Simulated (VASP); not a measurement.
# Zr2BAs3 (P3m1) in VASP: a series of runs

Runs on Zr2BAs3. Level: PBE+D3(BJ). Tasks: single point.

Everything below comes from runs of VASP 6.6.1. Logs are shortened: lines on timing, memory, paths and dates and some standing lists are left out, and cuts for length are marked.

## (1) The cell of the first run

Symmetry: P3m1, No. 156, trigonal system. Conventional cell: a = 3.399 Å, b = 3.399 Å, c = 11.002 Å, α = 90.00°, β = 90.00°, γ = 120.00°. Zr (site symmetry 3m) has 3 B at 2.59 Å and 4 As at 2.64 to 2.74 Å and 6 Zr at 3.40 Å within 3.4 Å. Within 3.5 Å of Zr (site symmetry 3m) lie 6 As at 2.67 to 2.75 Å and 6 Zr at 3.40 Å. B (site symmetry 3m) has 3 As at 2.18 Å and 3 Zr at 2.59 Å within 2.9 Å. As (site symmetry 3m) has 6 Zr at 2.67 to 2.74 Å and 6 As at 3.40 Å and 1 B at 3.61 Å within 3.7 Å. As (site symmetry 3m) has 3 B at 2.18 Å and 1 Zr at 2.64 Å within 2.9 Å. As (site symmetry 3m) has 3 Zr at 2.75 Å and 9 As at 3.35 to 3.40 Å within 3.6 Å.

## (2) Single point, PBE+D3(BJ)

The input, INCAR:

```
SYSTEM = Zr2BAs3
  PREC = Accurate
  ENCUT = 520
  EDIFF = 1E-7
  ISMEAR = 0
  SIGMA = 0.1
  LREAL = .FALSE.
  LASPH = .TRUE.
  NELM = 80
  ALGO = Normal
  ISIF = 2
  LWAVE = .FALSE.
  LCHARG = .FALSE.
  GGA = PE
  IVDW = 12
  NBANDS = 30
```

The input, KPOINTS:

```
regular mesh
0
G
  6 6 2
  0 0 0
```

The input, POSCAR:

```
Zr2BAs3
1.0
    3.3994721700     -0.0000000026      0.0000000000
   -1.6997360827      2.9440292599      0.0000000000
    0.0000000000      0.0000000000     11.0024583637
Zr B As
2 1 3
Direct
    0.3333333333      0.6666666667      0.1487311267
    0.3333333333      0.6666666667      0.8100502368
    0.0000000000      0.0000000000      0.3023622048
    0.0000000000      0.0000000000     -0.0253307330
    0.3333333333      0.6666666667      0.3890735634
    0.6666666667      0.3333333333      0.6354234413
```

Potentials or basis: VASP PAW PBE potentials, release 64 (Zr_sv, B, As).

Run with:

```bash
> cat potpaw_PBE.64/Zr_sv/POTCAR potpaw_PBE.64/B/POTCAR potpaw_PBE.64/As/POTCAR > POTCAR
> mpirun -np 1 vasp_std > vasp.out
```

OUTCAR:

```text
SYSTEM = Zr2BAs3
   PREC = Accurate
   ENCUT = 520
   EDIFF = 1E-7
   ISMEAR = 0
   LREAL = .FALSE.
   LASPH = .TRUE.
   NELM = 80
   ISIF = 2
   GGA = PE
   IVDW = 12
 IVDW          = 12

 ion  position               nearest neighbor table
   1  0.333  0.667  0.149-   3 2.59   3 2.59   3 2.59   5 2.64   4 2.74   4 2.74   4 2.74   2 3.73

   2  0.333  0.667  0.810-   4 2.67   4 2.67   4 2.67   6 2.75   6 2.75   6 2.75   1 3.73
   3  0.000  0.000  0.302-   5 2.18   5 2.18   5 2.18   1 2.59   1 2.59   1 2.59
   4  0.000  0.000  0.975-   2 2.67   2 2.67   2 2.67   1 2.74   1 2.74   1 2.74
   5  0.333  0.667  0.389-   3 2.18   3 2.18   3 2.18   1 2.64
   6  0.667  0.333  0.635-   2 2.75   2 2.75   2 2.75

  LATTYP: Found a hexagonal cell.
 ALAT       =     3.3994721700
 C/A-ratio  =     3.2365196164

  Lattice vectors:

 A1 = (   3.3994721700,  -0.0000000026,   0.0000000000)
 A2 = (  -1.6997360827,   2.9440292599,   0.0000000000)
 A3 = (   0.0000000000,   0.0000000000,  11.0024583637)

Analysis of symmetry for initial positions (statically):
=====================================================================
 Subroutine PRICEL returns:
 Original cell was already a primitive cell.

 Routine SETGRP: Setting up the symmetry group for a
 hexagonal supercell.

 Subroutine GETGRP returns: Found  6 space group operations
 (whereof  6 operations were pure point group operations)
 out of a pool of 24 trial point group operations.

The static configuration has the point symmetry C_3v.

Analysis of symmetry for dynamics (positions and initial velocities):
=====================================================================
 Subroutine PRICEL returns:
 Original cell was already a primitive cell.

 Routine SETGRP: Setting up the symmetry group for a
 hexagonal supercell.

 Subroutine GETGRP returns: Found  6 space group operations
 (whereof  6 operations were pure point group operations)
 out of a pool of 24 trial point group operations.

The dynamic configuration has the point symmetry C_3v.

 Subroutine INISYM returns: Found  6 space group operations
 (whereof  6 operations are pure point group operations),
 and found     1 'primitive' translations

----------------------------------------------------------------------------------------

                                     Primitive cell

  volume of cell :     110.1142

  direct lattice vectors                    reciprocal lattice vectors
     3.399472170 -0.000000003  0.000000000     0.294163314  0.169835268  0.000000000
    -1.699736083  2.944029260  0.000000000     0.000000000  0.339670537  0.000000000
     0.000000000  0.000000000 11.002458364     0.000000000  0.000000000  0.090888778

  length of vectors
     3.399472170  3.399472170 11.002458364     0.339670537  0.339670537  0.090888778

  position of ions in fractional coordinates (direct lattice)
     0.333333333  0.666666667  0.148731127
     0.333333333  0.666666667  0.810050237
     0.000000000  0.000000000  0.302362205
     0.000000000  0.000000000  0.974669267
     0.333333333  0.666666667  0.389073563
     0.666666667  0.333333333  0.635423441

  ion indices of the primitive-cell ions
   primitive index   ion index
                 1           1
                 2           2
                 3           3
                 4           4
                 5           5
                 6           6

----------------------------------------------------------------------------------------

 KPOINTS: regular mesh

Automatic generation of k-mesh.
 Grid dimensions read from file:
 generate k-points for:    6    6    2

 Generating k-lattice:

  Cartesian coordinates                     Fractional coordinates (reciprocal lattice)
     0.049027219  0.028305878  0.000000000     0.166666667  0.000000000  0.000000000
     0.000000000  0.056611756  0.000000000    -0.000000000  0.166666667  0.000000000
     0.000000000  0.000000000  0.045444389     0.000000000  0.000000000  0.500000000

  Length of vectors
     0.056611756  0.056611756  0.045444389

  Shift w.r.t. Gamma in fractional coordinates (k-lattice)
     0.000000000  0.000000000  0.000000000

 Subroutine IBZKPT returns following result:
 ===========================================

 Found     14 irreducible k-points:

 Following reciprocal coordinates:
            Coordinates               Weight
  0.000000  0.000000  0.000000      1.000000
  0.166667 -0.000000  0.000000      6.000000
  0.333333 -0.000000  0.000000      6.000000
  0.500000 -0.000000  0.000000      3.000000
  0.166667  0.166667  0.000000      6.000000
  0.333333  0.166667  0.000000     12.000000
  0.333333  0.333333  0.000000      2.000000
  0.000000  0.000000  0.500000      1.000000
  0.166667 -0.000000  0.500000      6.000000
  0.333333 -0.000000  0.500000      6.000000
  0.500000 -0.000000  0.500000      3.000000
  0.166667  0.166667  0.500000      6.000000
  0.333333  0.166667  0.500000     12.000000
  0.333333  0.333333  0.500000      2.000000
   k-points           NKPTS =     14   k-points in BZ     NKDIM =     14   number of bands    NBANDS=     30
   number of dos      NEDOS =    301   number of ions     NIONS =      6
   total plane-waves  NPLWV =  65856
   dimension x,y,z NGX =    28 NGY =   28 NGZ =   84
   dimension x,y,z NGXF=    56 NGYF=   56 NGZF=  168
   ions per type =               2   1   3
   NGX,Y,Z   is equivalent  to a cutoff of  13.69, 13.69, 12.69 a.u.
   NGXF,Y,Z  is equivalent  to a cutoff of  27.39, 27.39, 25.38 a.u.
 SYSTEM =  Zr2BAs3
   PREC   = accura    normal or accurate (medium, high low for compatibility)
   ISTART =      0    job   : 0-new  1-cont  2-samecut
   ICHARG =      2    charge: 1-file 2-atom 10-const
   ISPIN  =      1    spin polarized calculation?
   LNONCOLLINEAR =      F non collinear calculations
   LSORBIT =      F    spin-orbit coupling
   LASPH  =      T    aspherical Exc in radial PAW
   ENCUT  =  520.0 eV  38.22 Ry    6.18 a.u.   6.32  6.32 20.46*2*pi/ulx,y,z
   NELM   =     80;   NELMIN=  2; NELMDL= -5     # of ELM steps
   EDIFF  = 0.1E-06   stopping-criterion for ELM
   LREAL  =      F    real-space projection
   EDIFFG = 0.1E-05   stopping-criterion for IOM
   NSW    =      0    number of steps for IOM
   IBRION =     -1    ionic relax: 0-MD 1-quasi-New 2-CG
   NFREE  =      0    steps in history (QN), initial steepest desc. (CG)
   ISIF   =      2    stress and relaxation
   ISYM   =      2    0-nonsym 1-usesym 2-fastsym
   POTIM  = 0.5000    time-step for ionic-motion
   TEBEG  =    0.0;   TEEND  =   0.0 temperature during run
   PSTRESS=    0.0 pullay stress
   NELECT =      42.0000    total number of electrons
   NUPDOWN=      -1.0000    fix difference up-down
   EMIN   =  10.00;   EMAX   =-10.00  energy-range for DOS
   EFERMI =   0.00;   METHOD = LEGACY
   ISMEAR =     0;   SIGMA  =   0.10  broadening in eV -4-tet -1-fermi 0-gaus
   EFERMI_NEDOS =   21; number of points for ismear=-14 and -15
   IALGO  =     38    algorithm
   IMIX   =      4    mixing-type and parameters
     AMIX     =   0.40;   BMIX     =  1.00
     AMIX_MAG =   1.60;   BMIX_MAG =  1.00
  volume/ion in A,a.u.               =      18.35       123.85
  Fermi-wavevector in a.u.,A,eV,Ry     =   1.187254  2.243584 19.178378  1.409571
  Thomas-Fermi vector in A             =   2.323409
   LORBIT       =      0    0 simple, 1 ext, 2 COOP (PROOUT), +10 PAW based schemes
   GGA     = PE    functional components
   LHFCALC =     F    Hartree Fock is set to
   AEXX    =    0.0000 exact exchange contribution
   IVDW    =    12    specifies the selected vdW correction
   LEPSILON=     F    determine dielectric tensor
   LRPA    =     F    only Hartree local field effects (RPA)
 non-spin polarized calculation
 Gauss-broadening in eV      SIGMA  =   0.10
  energy-cutoff  :      520.00
  volume of cell :      110.11
 maximum number of plane-waves:      2993
 NGX is ok and might be reduce to    28

 number of electron      42.0000001 magnetization

 Free energy of the ion-electron system (eV)
  ---------------------------------------------------
  ext. energy  EPLUGINS =         0.00000000
  ---------------------------------------------------
  free energy    TOTEN  =       -39.95360705 eV

  energy without entropy =      -39.92256585  energy(sigma->0) =      -39.93808645

 E-fermi :   6.9677     XC(G=0): -10.8467

 val. band max:        6.9616289134   @ k =   0.3333  -0.0000   0.5000
 cond. band min:       6.9735094553   @ k =   0.3333   0.1667   0.0000
 fundamental gap:      0.0118805419
 Fermi energy:         6.9677000751

 k-point     1 :       0.0000    0.0000    0.0000
  band No.  band energies     occupation
      1     -41.6088      2.00000
      2     -41.5478      2.00000
      3     -19.8091      2.00000
      4     -19.6862      2.00000
      5     -19.4602      2.00000
      6     -19.4602      2.00000
[... 22 lines left out ...]
     29      10.6665      0.00000
     30      11.7574      0.00000

 k-point     2 :       0.1667   -0.0000    0.0000
  band No.  band energies     occupation
      1     -41.5969      2.00000
      2     -41.5354      2.00000
      3     -19.7818      2.00000
      4     -19.6620      2.00000
      5     -19.5793      2.00000
      6     -19.5513      2.00000
[... 22 lines left out ...]
     29      11.1161      0.00000
     30      11.4838      0.00000

 k-point     3 :       0.3333   -0.0000    0.0000
  band No.  band energies     occupation
      1     -41.5730      2.00000
      2     -41.5105      2.00000
      3     -19.8144      2.00000
      4     -19.7909      2.00000
      5     -19.7246      2.00000
      6     -19.6120      2.00000
[... 22 lines left out ...]
     29      11.1157      0.00000
     30      11.9381      0.00000

 k-point     4 :       0.5000   -0.0000    0.0000
  band No.  band energies     occupation
      1     -41.5611      2.00000
      2     -41.4980      2.00000
      3     -19.9279      2.00000
      4     -19.9050      2.00000
      5     -19.6982      2.00000
      6     -19.5867      2.00000
[... 22 lines left out ...]
     29      11.3172      0.00000
     30      12.2201      0.00000

 k-point     5 :       0.1667    0.1667    0.0000
  band No.  band energies     occupation
      1     -41.5790      2.00000
      2     -41.5168      2.00000
      3     -19.7476      2.00000
      4     -19.7259      2.00000
      5     -19.7084      2.00000
      6     -19.6251      2.00000
[... 22 lines left out ...]
     29      11.6491      0.00000
     30      12.0330      0.00000
[... 196 lines left out ...]
     29      11.3336      0.00000
     30      12.3222      0.00000

 k-point    12 :       0.1667    0.1667    0.5000
  band No.  band energies     occupation
      1     -41.5790      2.00000
      2     -41.5168      2.00000
      3     -19.7476      2.00000
      4     -19.7259      2.00000
      5     -19.7084      2.00000
      6     -19.6251      2.00000
[... 22 lines left out ...]
     29      11.4610      0.00000
     30      12.2950      0.00000

 k-point    13 :       0.3333    0.1667    0.5000
  band No.  band energies     occupation
      1     -41.5611      2.00000
      2     -41.4981      2.00000
      3     -19.8682      2.00000
      4     -19.8451      2.00000
      5     -19.6983      2.00000
      6     -19.6287      2.00000
[... 22 lines left out ...]
     29      11.5873      0.00000
     30      12.4251      0.00000

 k-point    14 :       0.3333    0.3333    0.5000
  band No.  band energies     occupation
      1     -41.5551      2.00000
      2     -41.4918      2.00000
      3     -19.7991      2.00000
      4     -19.7711      2.00000
      5     -19.7656      2.00000
      6     -19.7551      2.00000
[... 22 lines left out ...]
     29      11.4291      0.00000
     30      12.0749      0.00000

------------------------ aborting loop because EDIFF is reached ----------------------------------------

 Edisp (eV)   -2.71806

 E8    (eV) :    -1.2354

  FORCE on cell =-STRESS in cart. coord.  units (eV):
  Direction    XX          YY          ZZ          XY          YZ          ZX
  --------------------------------------------------------------------------------------
  -------------------------------------------------------------------------------------
  Total       0.15248     0.15248     0.15770     0.00000    -0.00000     0.00000
  in kB       2.21861     2.21861     2.29450     0.00000    -0.00000     0.00000
  external pressure =        2.24 kB  Pullay stress =        0.00 kB

 VOLUME and BASIS-vectors are now :
 -----------------------------------------------------------------------------
  energy-cutoff  :      520.00
  volume of cell :      110.11
      direct lattice vectors                 reciprocal lattice vectors
     3.399472170 -0.000000003  0.000000000     0.294163314  0.169835268  0.000000000
    -1.699736083  2.944029260  0.000000000     0.000000000  0.339670537  0.000000000
     0.000000000  0.000000000 11.002458364     0.000000000  0.000000000  0.090888778

 POSITION                                       TOTAL-FORCE (eV/Angst)
 -----------------------------------------------------------------------------------
      0.00000      1.96269      1.63641        -0.000000     -0.000000      0.008649
      0.00000      1.96269      8.91254         0.000000     -0.000000     -0.000785
      0.00000      0.00000      3.32673        -0.000000      0.000000     -0.030323
      0.00000      0.00000     10.72376        -0.000000      0.000000     -0.020751
      0.00000      1.96269      4.28077         0.000000     -0.000000      0.056921
      1.69974      0.98134      6.99122        -0.000000      0.000000     -0.013710
 -----------------------------------------------------------------------------------
    total drift:                                0.000001     -0.000000      0.000402

  FREE ENERGIE OF THE ION-ELECTRON SYSTEM (eV)
  ---------------------------------------------------
  free  energy   TOTEN  =       -42.6716629146 eV

  energy  without entropy=      -42.6406217106  energy(sigma->0) =      -42.65614231
```

It took 67 s on 1 thread of Intel Xeon Platinum 8259CL at 2.50GHz (Skylake/Cascade Lake), shared host; peak memory 0.27 GiB.

Results:

```yaml
Free_energy: -42.6717 eV
Pressure: 0.2 GPa
Largest_force: 0.057 eV/Å
Band_gap_on_the_k_mesh: zero (bands 21 and 22 overlap by 0.82 eV)
Dispersion_energy_per_atom: -0.453 eV
```

Forces on the atoms (eV/Å):
```
Zr   0.000  0.000  0.009
Zr   0.000  0.000 -0.001
B    0.000  0.000 -0.030
As   0.000  0.000 -0.021
As   0.000  0.000  0.057
As   0.000  0.000 -0.014
```

## (3) Single point, PBE+D3(BJ)

This run uses another cell than the first one, of 21.64 Å³/atom.

The input, INCAR:

```
SYSTEM = Zr2BAs3
ALGO = Normal ; EDIFF = 1E-6
ENCUT = 520 ; GGA = PE
ISIF = 2 ; ISMEAR = 0
IVDW = 12 ; LASPH = .True.
LCHARG = .False. ; LREAL = .False.
LWAVE = .False. ; NBANDS = 30
NELM = 80 ; PREC = Accurate
SIGMA = 0.1
```

The input, KPOINTS:

```
k-points
0
Gamma
  6 6 2
  0 0 0
```

The input, POSCAR:

```
Zr2BAs3
1.0
    3.7930116700      0.0000000000      0.0000000000
   -1.8965058300      3.2848444600      0.0000000000
    0.0000000000      0.0000000000     10.4187043800
Zr B As
2 1 3
Direct
    0.3333333300      0.6666666700      0.1461914200
    0.3333333300      0.6666666700      0.8403461400
    0.0000000000      0.0000000000      0.1908586600
    0.0000000000      0.0000000000      0.0000000000
    0.3333333300      0.6666666700      0.4022213400
    0.6666666700      0.3333333300      0.6806922800
```

Potentials or basis: VASP PAW PBE potentials, release 64 (Zr_sv, B, As).

Run with:

```bash
> cat potpaw_PBE.64/Zr_sv/POTCAR potpaw_PBE.64/B/POTCAR potpaw_PBE.64/As/POTCAR > POTCAR
> mpirun -np 1 vasp_std > vasp.out
```

It took 65 s on 1 thread of Intel Xeon Platinum 8259CL at 2.50GHz (Skylake/Cascade Lake), shared host; peak memory 0.26 GiB.

The run converged. Its results:

| Quantity | Value |
| --- | --- |
| Free energy | -39.3556 eV |
| Pressure | 1.8 GPa |
| Largest force | 2.845 eV/Å |
| Band gap on the k mesh | zero (bands 21 and 22 overlap by 0.98 eV) |
| Dispersion energy per atom | -0.395 eV |

Forces on the atoms (eV/Å):
```
Zr   0.000  0.000  1.252
Zr   0.000  0.000 -1.794
B    0.000  0.000  2.845
As   0.000  0.000 -2.290
As   0.000  0.000 -0.565
As   0.000  0.000  0.552
```

Stress tensor (GPa, compression positive):
```
2.52 0.00 0.00
0.00 2.52 0.00
0.00 0.00 0.24
```

Levels at points of the mesh, in eV from the Fermi level:
```
           k point  band 18  band 19  band 20  band 21  band 22  band 23  band 24  band 25
(0.00, 0.00, 0.00)    -1.17    -0.12     0.40     0.40     1.54     1.54     1.66     1.66
(0.50, 0.00, 0.00)    -1.30    -0.73    -0.66    -0.55    -0.16     0.90     1.29     2.65
(0.00, 0.00, 0.50)    -1.16     0.34     0.34     0.82     1.40     1.40     1.40     1.95
(0.50, 0.00, 0.50)    -1.34    -0.76    -0.49    -0.29     0.15     0.66     1.48     2.67
```

Caveat: forces of over 1 eV/Å act on the atoms, so gaps and moduli don't describe the material at rest.

The gap in the log of VASP goes by the Fermi energy; the results here count the filled bands.